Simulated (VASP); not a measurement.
# LaC (Fm-3m) in VASP: further runs, part 2 of 2

VASP 6.6.1. Earlier steps stand in the parts before.

## 3. Single point, PBE (19.65 Å³/atom)

This run uses another cell than the first one, of 19.65 Å³/atom.

File INCAR:

```
SYSTEM = LaC
PREC = Accurate
ENCUT = 600
EDIFF = 1E-6
ISMEAR = 0
SIGMA = 0.05
LREAL = .FALSE.
LASPH = .TRUE.
NELM = 200
ALGO = Normal
ISIF = 2
LWAVE = .FALSE.
LCHARG = .FALSE.
GGA = PE
NBANDS = 14
GGA_COMPAT = .FALSE.
LMAXMIX = 6
```

File KPOINTS:

```
Automatic mesh
0
G
  12 12 12
  0 0 0
```

File POSCAR:

```
LaC
1.0
    0.0000000000      2.6983510394      2.6983510394
    2.6983510394      0.0000000000      2.6983510394
    2.6983510394      2.6983510394      0.0000000000
La C
1 1
Direct
    0.5000000000      0.5000000000      0.5000000000
    0.0000000000      0.0000000000      0.0000000000
```

Potentials or basis: VASP PAW PBE potentials, release 64 (La, C).

Started as:

```sh
cat potpaw_PBE.64/La/POTCAR potpaw_PBE.64/C/POTCAR > POTCAR
mpirun -np 1 vasp_std > vasp.out
```

OUTCAR:

```text
SYSTEM = LaC
   PREC = Accurate
   ENCUT = 600
   EDIFF = 1E-6
   ISMEAR = 0
   LREAL = .FALSE.
   LASPH = .TRUE.
   NELM = 200
   ISIF = 2
   GGA = PE

 ion  position               nearest neighbor table
   1  0.500  0.500  0.500-   2 2.70   2 2.70   2 2.70   2 2.70   2 2.70   2 2.70
   2  0.000  0.000  0.000-   1 2.70   1 2.70   1 2.70   1 2.70   1 2.70   1 2.70

  LATTYP: Found a face centered cubic cell.
 ALAT       =     5.3967020788

  Lattice vectors:

 A1 = (   0.0000000000,   2.6983510394,   2.6983510394)
 A2 = (   2.6983510394,   0.0000000000,   2.6983510394)
 A3 = (   2.6983510394,   2.6983510394,   0.0000000000)

Analysis of symmetry for initial positions (statically):
=====================================================================
 Subroutine PRICEL returns:
 Original cell was already a primitive cell.

 Routine SETGRP: Setting up the symmetry group for a
 face centered cubic supercell.

 Subroutine GETGRP returns: Found 48 space group operations
 (whereof 48 operations were pure point group operations)
 out of a pool of 48 trial point group operations.

The static configuration has the point symmetry O_h .

Analysis of symmetry for dynamics (positions and initial velocities):
=====================================================================
 Subroutine PRICEL returns:
 Original cell was already a primitive cell.

 Routine SETGRP: Setting up the symmetry group for a
 face centered cubic supercell.

 Subroutine GETGRP returns: Found 48 space group operations
 (whereof 48 operations were pure point group operations)
 out of a pool of 48 trial point group operations.

The dynamic configuration has the point symmetry O_h .

 Subroutine INISYM returns: Found 48 space group operations
 (whereof 48 operations are pure point group operations),
 and found     1 'primitive' translations

----------------------------------------------------------------------------------------

                                     Primitive cell

  volume of cell :      39.2939

  direct lattice vectors                    reciprocal lattice vectors
     0.000000000  2.698351039  2.698351039    -0.185298352  0.185298352  0.185298352
     2.698351039  0.000000000  2.698351039     0.185298352 -0.185298352  0.185298352
     2.698351039  2.698351039  0.000000000     0.185298352  0.185298352 -0.185298352

  length of vectors
     3.816044636  3.816044636  3.816044636     0.320946160  0.320946160  0.320946160

  position of ions in fractional coordinates (direct lattice)
     0.500000000  0.500000000  0.500000000
     0.000000000  0.000000000  0.000000000

  ion indices of the primitive-cell ions
   primitive index   ion index
                 1           1
                 2           2

----------------------------------------------------------------------------------------

 KPOINTS: Automatic mesh

Automatic generation of k-mesh.
 Grid dimensions read from file:
 generate k-points for:   12   12   12

 Generating k-lattice:

  Cartesian coordinates                     Fractional coordinates (reciprocal lattice)
    -0.015441529  0.015441529  0.015441529     0.083333333  0.000000000  0.000000000
     0.015441529 -0.015441529  0.015441529     0.000000000  0.083333333  0.000000000
     0.015441529  0.015441529 -0.015441529     0.000000000  0.000000000  0.083333333

  Length of vectors
     0.026745513  0.026745513  0.026745513

  Shift w.r.t. Gamma in fractional coordinates (k-lattice)
     0.000000000  0.000000000  0.000000000
[... 37 lines left out ...]
   dimension x,y,z NGXF=    60 NGYF=   60 NGZF=   60
   ions per type =               1   1
   NGX,Y,Z   is equivalent  to a cutoff of  13.07, 13.07, 13.07 a.u.
   NGXF,Y,Z  is equivalent  to a cutoff of  26.14, 26.14, 26.14 a.u.
 SYSTEM =  LaC
   PREC   = accura    normal or accurate (medium, high low for compatibility)
   ISTART =      0    job   : 0-new  1-cont  2-samecut
   ICHARG =      2    charge: 1-file 2-atom 10-const
   ISPIN  =      1    spin polarized calculation?
   LNONCOLLINEAR =      F non collinear calculations
   LSORBIT =      F    spin-orbit coupling
   LASPH  =      T    aspherical Exc in radial PAW
   ENCUT  =  600.0 eV  44.10 Ry    6.64 a.u.   7.62  7.62  7.62*2*pi/ulx,y,z
   NELM   =    200;   NELMIN=  2; NELMDL= -5     # of ELM steps
   EDIFF  = 0.1E-05   stopping-criterion for ELM
   LREAL  =      F    real-space projection
   EDIFFG = 0.1E-04   stopping-criterion for IOM
   NSW    =      0    number of steps for IOM
   IBRION =     -1    ionic relax: 0-MD 1-quasi-New 2-CG
   NFREE  =      0    steps in history (QN), initial steepest desc. (CG)
   ISIF   =      2    stress and relaxation
   ISYM   =      2    0-nonsym 1-usesym 2-fastsym
   POTIM  = 0.5000    time-step for ionic-motion
   TEBEG  =    0.0;   TEEND  =   0.0 temperature during run
   PSTRESS=    0.0 pullay stress
   NELECT =      15.0000    total number of electrons
   NUPDOWN=      -1.0000    fix difference up-down
   EMIN   =  10.00;   EMAX   =-10.00  energy-range for DOS
   EFERMI =   0.00;   METHOD = LEGACY
   ISMEAR =     0;   SIGMA  =   0.05  broadening in eV -4-tet -1-fermi 0-gaus
   EFERMI_NEDOS =   21; number of points for ismear=-14 and -15
   IALGO  =     38    algorithm
   IMIX   =      4    mixing-type and parameters
     AMIX     =   0.40;   BMIX     =  1.00
     AMIX_MAG =   1.60;   BMIX_MAG =  1.00
  volume/ion in A,a.u.               =      19.65       132.58
  Fermi-wavevector in a.u.,A,eV,Ry     =   1.187582  2.244204 19.188978  1.410350
  Thomas-Fermi vector in A             =   2.323730
   LORBIT       =      0    0 simple, 1 ext, 2 COOP (PROOUT), +10 PAW based schemes
   GGA     = PE    functional components
   LHFCALC =     F    Hartree Fock is set to
   AEXX    =    0.0000 exact exchange contribution
   IVDW    =     0    specifies the selected vdW correction
   LEPSILON=     F    determine dielectric tensor
   LRPA    =     F    only Hartree local field effects (RPA)
 non-spin polarized calculation
 Gauss-broadening in eV      SIGMA  =   0.05
  energy-cutoff  :      600.00
  volume of cell :       39.29
 maximum number of plane-waves:      1363
   NGX = 15   NGY = 15   NGZ = 15

 number of electron      14.9999999 magnetization

 Free energy of the ion-electron system (eV)
  ---------------------------------------------------
  ext. energy  EPLUGINS =         0.00000000
  ---------------------------------------------------
  free energy    TOTEN  =       -13.34855543 eV

  energy without entropy =      -13.34341530  energy(sigma->0) =      -13.34598537

 E-fermi :   7.4728     XC(G=0): -10.4983

 val. band max:        7.4637972762   @ k =  -0.4167   0.4167   0.1667
 cond. band min:       7.4730568232   @ k =  -0.1667   0.0833   0.0000
 fundamental gap:      0.0092595470
 Fermi energy:         7.4727533528

 k-point     1 :       0.0000    0.0000    0.0000
  band No.  band energies     occupation
      1     -23.6473      2.00000
      2      -6.8175      2.00000
      3      -6.8175      2.00000
      4      -6.8175      2.00000
      5      -1.2262      2.00000
      6       7.9569      0.00000
      7       7.9569      0.00000
      8       7.9569      0.00000
      9      10.1945      0.00000
     10      10.1945      0.00000
     11      10.1945      0.00000
     12      10.6059      0.00000
     13      11.6713      0.00000
     14      11.6713      0.00000
[... 377 lines left out ...]
      1     -23.4445      2.00000
      2      -8.2999      2.00000
      3      -7.2333      2.00000
      4      -6.9958      2.00000
      5       0.3892      2.00000
      6       5.3656      2.00000
      7       6.3412      2.00000
      8       6.7768      2.00000
      9      10.6592      0.00000
     10      10.9008      0.00000
     11      11.0361      0.00000
     12      11.4281      0.00000
     13      11.5118      0.00000
     14      11.5679      0.00000

 [... further k-points ...]

------------------------ aborting loop because EDIFF is reached ----------------------------------------

  FORCE on cell =-STRESS in cart. coord.  units (eV):
  Direction    XX          YY          ZZ          XY          YZ          ZX
  --------------------------------------------------------------------------------------
  -------------------------------------------------------------------------------------
  Total        0.3922401      0.3922401      0.3922401     -0.0000000     -0.0000000      0.0000000
  in kB       15.9932672     15.9932672     15.9932672     -0.0000000     -0.0000000      0.0000000
  external PRESSURE =      15.9932672 kB  Pullay stress =       0.0000000 kB

 VOLUME and BASIS-vectors are now :
 -----------------------------------------------------------------------------
  energy-cutoff  :      600.00
  volume of cell :       39.29
      direct lattice vectors                 reciprocal lattice vectors
     0.000000000  2.698351039  2.698351039    -0.185298352  0.185298352  0.185298352
     2.698351039  0.000000000  2.698351039     0.185298352 -0.185298352  0.185298352
     2.698351039  2.698351039  0.000000000     0.185298352  0.185298352 -0.185298352

 POSITION                                       TOTAL-FORCE (eV/Angst)
 -----------------------------------------------------------------------------------
      2.69835      2.69835      2.69835         0.000000     -0.000000     -0.000000
      0.00000      0.00000      0.00000        -0.000000      0.000000      0.000000
 -----------------------------------------------------------------------------------
    total drift:                               -0.000000     -0.000000      0.000000

  FREE ENERGIE OF THE ION-ELECTRON SYSTEM (eV)
  ---------------------------------------------------
  free  energy   TOTEN  =       -13.3485554314 eV

  energy  without entropy=      -13.3434153046  energy(sigma->0) =      -13.34598537
```

OSZICAR:

```text
N       E                     dE             d eps       ncg     rms          rms(c)
DAV:   1     0.119245691984E+03    0.11925E+03   -0.62396E+03  2072   0.166E+03
DAV:   2    -0.133587489347E+01   -0.12058E+03   -0.11095E+03  2520   0.225E+02
DAV:   3    -0.137709459027E+02   -0.12435E+02   -0.11825E+02  3024   0.998E+01
DAV:   4    -0.143885212317E+02   -0.61758E+00   -0.59622E+00  3496   0.174E+01
DAV:   5    -0.144424710177E+02   -0.53950E-01   -0.53673E-01  3120   0.414E+00    0.604E+00
DAV:   6    -0.133809072222E+02    0.10616E+01   -0.91320E+00  3442   0.139E+01    0.312E+00
DAV:   7    -0.133398224340E+02    0.41085E-01   -0.43194E-01  3420   0.460E+00    0.150E+00
DAV:   8    -0.133498887540E+02   -0.10066E-01   -0.97012E-02  3328   0.299E+00    0.439E-01
DAV:   9    -0.133491526301E+02    0.73612E-03   -0.95780E-03  3824   0.772E-01    0.242E-01
DAV:  10    -0.133487244266E+02    0.42820E-03   -0.93745E-03  3710   0.942E-01    0.727E-02
DAV:  11    -0.133485584654E+02    0.16596E-03   -0.90855E-04  3720   0.267E-01    0.239E-02
DAV:  12    -0.133485555735E+02    0.28919E-05   -0.39212E-05  3596   0.630E-02    0.844E-03
DAV:  13    -0.133485555174E+02    0.56132E-07   -0.13480E-05  3766   0.265E-02    0.201E-03
DAV:  14    -0.133485554314E+02    0.85950E-07   -0.34364E-07  1934   0.725E-03
   1 F= -.13348555E+02 E0= -.13345985E+02  d E =-.514013E-02
```

stdout:

```text
POSCAR found type information on POSCAR LaC
 POSCAR found :  2 types and       2 ions
 scaLAPACK will be used
 LDA part: xc-table for (Slater+PW92), standard interpolation
 POSCAR, INCAR and KPOINTS ok, starting setup
 FFT: planning ... GRIDC
 FFT: planning ... GRID_SOFT
 FFT: planning ... GRID
 WAVECAR not read
 entering main loop
```

It took 51 s on 1 thread of Intel Xeon 8481C, shared host; peak memory 0.22 GiB.

What came out:

- Free energy: -13.3486 eV
- Pressure: 1.6 GPa
- Band gap on the k mesh: zero (an odd number of electrons rules out a gap without spin polarisation)

Caveat: spin-orbit coupling is left out, which moves the levels of the heavy elements; an odd number of electrons without spin polarisation forces a metal; a magnetic or distorted state may lie lower.

## 4. Single point, PBE (20.09 Å³/atom)

This run uses another cell than the first one, of 20.09 Å³/atom.

File INCAR:

```
  PREC = Accurate
  ENCUT = 600
  EDIFF = 1E-6
  ISMEAR = 0
  SIGMA = 0.05
  LREAL = F
  LASPH = T
  NELM = 200
  ALGO = Normal
  ISIF = 2
  LWAVE = F
  LCHARG = T
  GGA = PE
  LELF = T
  LVHAR = T
  NBANDS = 14
  GGA_COMPAT = F
  LMAXMIX = 6
```

File KPOINTS:

```
Automatic mesh
0
Gamma
  12 12 12
```

File POSCAR:

```
LaC
1.0
    0.0000000000      2.7183286329      2.7183286329
    2.7183286329      0.0000000000      2.7183286329
    2.7183286329      2.7183286329      0.0000000000
La C
1 1
Direct
    0.5000000000      0.5000000000      0.5000000000
    0.0000000000      0.0000000000      0.0000000000
```

Started as:

```sh
cat potpaw_PBE.64/La/POTCAR potpaw_PBE.64/C/POTCAR > POTCAR
mpirun -np 1 vasp_std > vasp.out
```

It took 46 s on 1 thread of Intel Xeon 8481C, shared host; peak memory 0.23 GiB.

Results (log left out):

```
Free energy            : -13.3526 eV
Pressure               : -0.2 GPa
Band gap on the k mesh : zero (an odd number of electrons rules out a gap without spin polarisation)
```

Levels at points of the mesh, in eV from the Fermi level:
| k point | band 5 | band 6 | band 7 | band 8 | band 9 | band 10 | band 11 | band 12 |
| --- | --- | --- | --- | --- | --- | --- | --- | --- |
| (0.00, 0.00, 0.00) | -8.66 | 0.51 | 0.51 | 0.51 | 2.71 | 2.71 | 2.71 | 3.09 |
| (0.50, 0.00, 0.00) | -6.66 | -2.61 | -1.32 | -1.32 | 3.26 | 3.52 | 3.52 | 3.97 |
| (0.50, 0.50, 0.00) | -8.59 | 0.09 | 0.62 | 0.69 | 0.69 | 3.64 | 3.71 | 3.83 |

Caveat: spin-orbit coupling is left out, which moves the levels of the heavy elements; an odd number of electrons without spin polarisation forces a metal; a magnetic or distorted state may lie lower.

## 5. Single point, PBE (18.95 Å³/atom)

This run uses another cell than the first one, of 18.95 Å³/atom.

File INCAR:

```
SYSTEM = LaC
ALGO = Normal
EDIFF = 1E-6
ENCUT = 600
GGA = PE
GGA_COMPAT = .FALSE.
ISIF = 2
ISMEAR = 0
LASPH = .TRUE.
LCHARG = .FALSE.
LMAXMIX = 6
LREAL = .FALSE.
LWAVE = .FALSE.
NBANDS = 14
NELM = 200
PREC = Accurate
SIGMA = 0.05
```

File KPOINTS:

```
k-points
0
G
  12 12 12
  0 0 0
```

File POSCAR:

```
LaC
1.0
    0.0000000000      2.6658376202      2.6658376202
    2.6658376202      0.0000000000      2.6658376202
    2.6658376202      2.6658376202      0.0000000000
La C
1 1
Direct
    0.5000000000      0.5000000000      0.5000000000
    0.0000000000      0.0000000000      0.0000000000
```

Started as:

```sh
cat potpaw_PBE.64/La/POTCAR potpaw_PBE.64/C/POTCAR > POTCAR
mpirun -np 1 vasp_std > vasp.out
```

Run time: 42 s. Hardware: 1 thread of Intel Xeon (Emerald Rapids), shared host; peak memory 0.22 GiB.

The run converged. Its results:

```
Free energy            : -13.3200 eV
Pressure               : 4.9 GPa
Band gap on the k mesh : zero (an odd number of electrons rules out a gap without spin polarisation)
```

Levels at points of the mesh, in eV from the Fermi level:
```
           k point  band 6  band 7  band 8  band 9  band 10  band 11
(0.00, 0.00, 0.00)    0.44    0.44    0.44    2.73     2.73     2.73
(0.50, 0.00, 0.00)   -2.76   -1.50   -1.50    3.42     3.70     3.70
(0.50, 0.50, 0.00)   -0.06    0.73    0.73    0.82     3.83     3.91
```

Caveat: the cell stands under pressure; spin-orbit coupling is left out, which moves the levels of the heavy elements; an odd number of electrons without spin polarisation forces a metal; a magnetic or distorted state may lie lower.

## 6. Overview

```tsv
cell	gap on the mesh (eV)	pressure (GPa)
a = 3.966 Å, angles 60.0°, 2 atoms	none	-6.5
a = 3.816 Å, angles 60.0°, 2 atoms	none	1.6
a = 3.844 Å, angles 60.0°, 2 atoms	none	-0.2
a = 3.770 Å, angles 60.0°, 2 atoms	none	4.9
```

Alike in all rows: task single point; level PBE; potentials or basis VASP PAW PBE potentials, release 64 (La, C); no spin polarisation; k mesh 12 × 12 × 12; cutoff (eV) 600; smearing gaussian 0.05 eV.

Caveats: spin-orbit coupling is left out, which moves the levels of the heavy elements; an odd number of electrons without spin polarisation forces a metal; a magnetic or distorted state may lie lower; the cell stands under tension (at least some runs); the cell stands under pressure (at least some runs).

Absolute energies hang on the potentials; compare differences alone.
